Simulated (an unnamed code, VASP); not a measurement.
One calculation of TiO2, two programs

```xyz
6
Lattice="2.7278 -2.7279 -0.0204 2.7278 2.7279 -0.0204 -2.6908 0.0000 4.9617" Properties=species:S:1:pos:R:3 pbc="T T T"
Ti    2.0551    2.0459    1.2201
Ti    0.7097   -2.0459    3.7010
O    -0.6563   -0.6819    3.4202
O     3.4211    0.6819    1.5008
O     2.0757   -0.6819    3.9817
O     0.6891    0.6819    0.9394
```

Alike in both runs: task single point; functional PBE; k mesh 6 × 6 × 6; occupations gaussian, width 0.05 eV; no spin polarisation; Hubbard terms Ti d U = 4.0 eV.

```csv
,VASP,unnamed code
version,VASP 6.6.1,unnamed code
potentials or method,"VASP PAW PBE potentials, release 64 (Ti_sv, O)","scalar-relativistic, plane waves, PAW"
plane-wave cutoff (eV),520,520
valence electrons in the cell,48,48
```

|  | VASP | unnamed code | unnamed code less VASP |
| --- | --- | --- | --- |
| gap on the k mesh at the Fermi level (eV) | 2.04 | 1.96 | -0.082 |
| least direct gap on the mesh (eV) | 2.70 | 2.62 | -0.085 |
| pressure (GPa) | -6.0 | -9.6 | -3.52 |
| traceless stress, the component that is largest in VASP (GPa) | -10.75 | -8.79 | +1.958 |
| rms of the force components (eV/Å) | 0.695 | 0.727 | +0.0320 |

The programs project onto different local orbitals, so the same U acts differently, and such runs can settle in different states. Atom by atom the forces differ by 0.032 eV/Å (rms over components).

Cost of the runs:

|  | VASP | unnamed code |
| --- | --- | --- |
| wall time | not given | 8.3 s |
| run on | 1 core | 4 threads |
| processor | Intel Xeon 6975P-C (Granite Rapids) | Arm Neoverse N1 |
| launch command | `mpirun -np 1 vasp_std > vasp.out` | `dft run input.yaml --threads 4 --pin off --max-ram 8192MiB --backend cpu --events-out ev --progress --plain --runs-dir out` |

Each run was timed once on a host shared with other jobs, which can slow it. A time includes anything else that the run computed. The unnamed code was a development build.
